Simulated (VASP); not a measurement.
The system is As5S.

```
CELL_PARAMETERS angstrom
3.59346 0.00000 0.00000
-1.79673 3.11203 0.00000
0.00000 0.00000 17.04440
ATOMIC_POSITIONS crystal
As 0.66667 0.33333 0.85337
As 0.00000 0.00000 0.67605
As 0.66667 0.33333 0.50000
As 0.00000 0.00000 0.32395
As 0.66667 0.33333 0.14663
S 0.00000 0.00000 0.00000
```

The cell was generated, and may not be a known phase.

```yaml
Program: VASP 6.6.1
Task: relaxation of cell and atoms
Functional: PBE
Potentials_or_basis: VASP PAW PBE potentials, release 64 (As_d, S)
Cutoff: 510 eV
k_mesh: 6 × 6 × 1
Occupations: gaussian, width 0.1 eV
Spin: no spin polarisation
```

At the start: pressure -13.2 GPa; volume 31.77 Å³/atom.

Task: How do energy, volume and symmetry change on relaxing?

Result: Over 36 steps the energy falls by 918.1 meV/atom and the volume is 20.58 Å³/atom (-35.2 %); space group P-6m2 (No. 187, to 0.1 Å) before and after.

The path:
```tsv
step	energy change (eV)	largest force (eV/Å)	pressure (GPa)	volume (Å³)
1	0.0000	0.7393	-13.16	190.61
2	-4.9325	0.4482	-7.49	127.29
3	-5.3001	0.2295	-1.12	114.72
4	-5.3059	0.1893	0.31	112.75
5	-5.3116	0.2318	0.38	112.82
6	-5.3309	0.3935	0.58	113.01
7	-5.3662	0.2025	1.04	113.38
8	-5.3684	0.1983	1.06	113.46
9	-5.3742	0.1865	0.97	113.71
10	-5.3826	0.1802	0.89	114.20
11	-5.4001	0.2078	0.65	115.20
12	-5.4205	0.2364	0.72	117.20
13	-5.4213	0.1591	0.67	116.76
14	-5.4214	0.1573	0.66	116.88
15	-5.4241	0.1637	0.39	117.34
16	-5.4275	0.1785	-0.25	118.35
17	-5.4279	0.1838	-0.48	118.76
18	-5.4311	0.1761	-0.44	118.80
19	-5.4389	0.1422	-0.36	118.93
20	-5.4439	0.1968	-0.20	119.19
21	-5.4499	0.2111	0.05	118.96
22	-5.4687	0.1520	1.26	118.27
23	-5.4001	0.4038	4.46	116.90
24	-5.4700	0.0785	1.68	118.05
25	-5.4714	0.0575	1.76	118.13
26	-5.4730	0.0640	1.90	118.38
27	-5.4768	0.0614	1.69	118.71
28	-5.4863	0.0529	1.16	119.69
29	-5.4964	0.1279	0.14	121.67
30	-5.4974	0.1636	-0.24	122.48
31	-5.4991	0.1630	-0.21	122.50
32	-5.5030	0.1612	-0.11	122.57
33	-5.5053	0.1601	0.08	122.68
34	-5.5072	0.0871	0.21	122.81
35	-5.5080	0.0129	0.37	122.98
36	-5.5088	0.0225	0.04	123.50
```

Final structure:
```cif
data_structure
_symmetry_space_group_name_H-M 'P 1'
_symmetry_Int_Tables_number 1
_cell_length_a 3.0466
_cell_length_b 3.0466
_cell_length_c 15.3645
_cell_angle_alpha 90.000
_cell_angle_beta 90.000
_cell_angle_gamma 120.000
_cell_volume 123.50
loop_
_atom_site_label
_atom_site_type_symbol
_atom_site_fract_x
_atom_site_fract_y
_atom_site_fract_z
_atom_site_occupancy
As1 As 0.66667 0.33333 0.87710 1
As2 As 0.00000 0.00000 0.64952 1
As3 As 0.66667 0.33333 0.50000 1
As4 As 0.00000 0.00000 0.35048 1
As5 As 0.66667 0.33333 0.12290 1
S1 S 0.00000 0.00000 0.00000 1
```

Caveat: the k points lie up to 0.41 Å⁻¹ apart in the final cell, too coarse for converged energies and pressures of a metal; the volume moved by over 15 % at a fixed basis, so the end points are rough; this functional lacks dispersion, which binds layers or chains, so the pressure and a relaxed spacing across them are unreliable; an odd number of electrons without spin polarisation forces a metal; a magnetic or distorted state may lie lower.

The PBE cell relaxation behind this (6 atoms in its input) took 41 min of wall time on one MPI rank of Intel Xeon Platinum 8375C (Ice Lake). Command: `mpirun -np 1 vasp_std > vasp.out`. The host was shared, so the time is rough.
